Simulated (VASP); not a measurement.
Wanted: the native input for a VASP 6.6.1 run.

- Task: single point
- Functional: RPBE
- Potentials or basis: VASP PAW PBE potentials, release 64 (Mg, Pd)
- Cutoff: 600 eV
- k mesh: 14 × 14 × 14
- Occupations: gaussian, width 0.1 eV
- Spin: no spin polarisation
- Dipole correction: no
- Further INCAR settings: ALGO = Normal; EDIFF = 1e-06; NBANDS = 13

The structure of MgPd lies in POSCAR:

```
MgPd
1.0
    3.1845053997      0.0000000000      0.0000000000
    0.0000000000      3.1845053997      0.0000000000
    0.0000000000      0.0000000000      3.1845053997
Mg Pd
1 1
Direct
    0.0000000000      0.0000000000      0.0000000000
    0.5000000000      0.5000000000      0.5000000000
```

These files were run (other wordings do the same):

INCAR

```
SYSTEM = MgPd
PREC     = Accurate       ! precision mode
ENCUT    = 600            ! plane-wave cutoff, eV
EDIFF    = 1E-6           ! SCF threshold, eV
ISMEAR   = 0              ! smearing method
SIGMA    = 0.1            ! smearing width, eV
LREAL    = .FALSE.        ! projectors in reciprocal space
LASPH    = .TRUE.         ! aspherical terms in the spheres
NELM     = 120            ! most SCF steps
ALGO     = Normal         ! electronic algorithm
ISIF     = 2              ! what is computed and relaxed
LWAVE    = .FALSE.        ! write WAVECAR
LCHARG   = .FALSE.        ! write CHGCAR
GGA      = RP             ! functional
NBANDS   = 13             ! bands
GGA_COMPAT= .FALSE.
```

KPOINTS

```
regular mesh
0
G
  14 14 14
  0 0 0
```

Potentials or basis: VASP PAW PBE potentials, release 64 (Mg, Pd).

Command:

```console
$ cat potpaw_PBE.64/Mg/POTCAR potpaw_PBE.64/Pd/POTCAR > POTCAR
$ mpirun -np 1 vasp_std > vasp.out
```

It gave:

```json
{
 "Pressure": "3.0 GPa",
 "Band gap on the k mesh": "zero (bands 6 and 7 overlap by 3.75 eV)"
}
```

Caveat: the PAW data sets were made with another functional, which shifts forces and pressure a little.

Wall time 36 s on 1 thread of Intel Xeon 8481C, with other jobs on the host, peak memory 0.21 GiB.
